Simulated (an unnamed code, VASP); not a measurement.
**Hf2Pd2Se2Br2O3: VASP beside the unnamed code**

```
Hf Pd Se Br O
1.0
     5.75899    0.00000    0.00000
    -2.87949    4.98743    0.00000
     0.00000    0.00000    8.52547
Hf Pd Se Br O
2 2 2 2 3
Cartesian
  0.0000 3.3250 4.6209
  2.8795 1.6625 4.6209
  0.0000 3.3250 1.0981
  2.8795 1.6625 1.0981
  0.0000 3.3250 7.2954
  2.8795 1.6625 7.2954
  0.0000 0.0000 1.1846
  0.0000 0.0000 5.5743
  2.8795 0.0000 3.6628
  -1.4397 2.4937 3.6628
  1.4397 2.4937 3.6628
```

Alike in both runs: task single point; functional PBE; k mesh 4 × 4 × 2; occupations fermi-dirac, width 0.05 eV; no spin polarisation.

```csv
,VASP,unnamed code
version,VASP 6.6.1,unnamed code
potentials or method,"VASP PAW PBE potentials, release 64 (Hf_pv, Pd, Se, Br, O), cutoff 520 eV","all-electron LAPW, scalar-relativistic"
```

VASP gave:

| Item | Value |
| --- | --- |
| gap on the k mesh at the Fermi level (eV) | none |
| pressure (GPa) | -0.5 |
| traceless stress, the component that is largest in VASP (GPa) | -0.05 |
| rms of the force components (eV/Å) | 0.079 |

Problem. What did the unnamed code give for the same quantities?

Solution. gap on the k mesh at the Fermi level (eV): none; pressure (GPa): -0.1; traceless stress, the component that is largest in VASP (GPa): -0.10; rms of the force components (eV/Å): 0.035.

Atom by atom the forces differ by 0.057 eV/Å (rms over components). A gap of «none» marks a metal or a gap that the smearing closes. The unnamed code ran all-electron here, and VASP with PAW potentials.

The k mesh is coarse, so the values compare programs but aren't converged. Neither program's run includes spin-orbit coupling. Noted on the unnamed code's run: the k mesh is thin for a metal, which can move the energy by tens of meV per atom.

Time and hardware:

|  | VASP | unnamed code |
| --- | --- | --- |
| wall time | not given | 57 s |
| run on | 1 core | 8 threads |
| processor | Intel Xeon 6975P-C (Granite Rapids) | Intel Xeon Platinum 8375C (Ice Lake) |
| launch command | `mpirun -np 1 vasp_std > vasp.out` | `dft run input.yaml --threads 8 --pin off --max-ram 24576MiB --backend cpu --events-out ev --progress --plain --runs-dir out` |

Each run was timed once on a shared host, so it is rough. A run may also have computed things that aren't shown. The unnamed code was a development build.
